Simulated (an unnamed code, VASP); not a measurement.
C: VASP beside the unnamed code

File INCAR:

```
PREC = Accurate
ENCUT = 520
EDIFF = 1E-7
ISMEAR = 0
SIGMA = 0.03
LREAL = F
LASPH = T
NELM = 100
ALGO = Normal
ISIF = 2
LWAVE = F
LCHARG = F
GGA = PE
IVDW = 12
NBANDS = 11
```

File KPOINTS:

```
Automatic mesh
0
Gamma
  18 18 18
```

Contents of POSCAR:

```
C
1.0
    0.0000000000      2.3549095725      3.4232165661
    1.2419732178      0.0000000000      3.4232165661
    1.2419732178      2.3549095725      0.0000000000
C
2
Direct
    0.1666966007      0.8333033993      0.1666966007
    0.8333033993      0.1666966007      0.8333033993
```

Input for the unnamed code:

```yaml
crystal:
  lattice:
    - [0.0, 2.3549095725, 3.4232165661]
    - [1.2419732178, 0.0, 3.4232165661]
    - [1.2419732178, 2.3549095725, 0.0]
  atoms:
    - { symbol: C, position: [0.1666966007, 0.8333033993, 0.1666966007] }
    - { symbol: C, position: [0.8333033993, 0.1666966007, 0.8333033993] }
basis:
  ecutwfc: 520.0
kpoints:
  mp_grid: { grid: [18, 18, 18] }
hamiltonian:
  xc: pbe
  pseudopotentials: { kind: paw, paw: { folder: soft_1 } }
  dispersion: d3bj
scf:
  occupations: { method: gaussian, width: 0.03 }
output:
  forces: true
  stress: true
  eigenvalues: true
```

Change from the starting cell: volume 10.012 Å^3 an atom, stretch along b over the lengths across it, relative to the relaxed cell 1.0953.

Alike in both runs: task single point; functional PBE; dispersion D3(BJ); k mesh 18 × 18 × 18; occupations gaussian, width 0.03 eV; no spin polarisation.

|  | VASP | unnamed code |
| --- | --- | --- |
| version | VASP 6.6.1 | unnamed code |
| potentials or method | VASP PAW PBE potentials, release 64 (C) | scalar-relativistic, plane waves, PAW |
| plane-wave cutoff (eV) | 520 | 520 |
| valence electrons in the cell | 8 | 8 |

|  | VASP | unnamed code | unnamed code less VASP |
| --- | --- | --- | --- |
| gap on the k mesh at the Fermi level (eV) | 0.12 | 0.12 | -0.001 |
| least direct gap on the mesh (eV) | 0.18 | 0.18 | -0.001 |
| rms of the force components (eV/Å) | 0.136 | 0.150 | +0.0142 |

Atom by atom the forces differ by 0.014 eV/Å (rms over components).

Time and hardware:

- unnamed code: 4.5 s of wall time on 1 thread of an AMD EPYC 9R45 (Zen 5), started by `dft run input.yaml --threads 1 --pin off --max-ram 2048MiB --backend cpu --events-out ev --progress --plain --runs-dir out`.

Each run was timed once on a host shared with other jobs, which can slow it. A run may also have computed things that aren't shown. The unnamed code was a development build. These times show the scale of the cost.
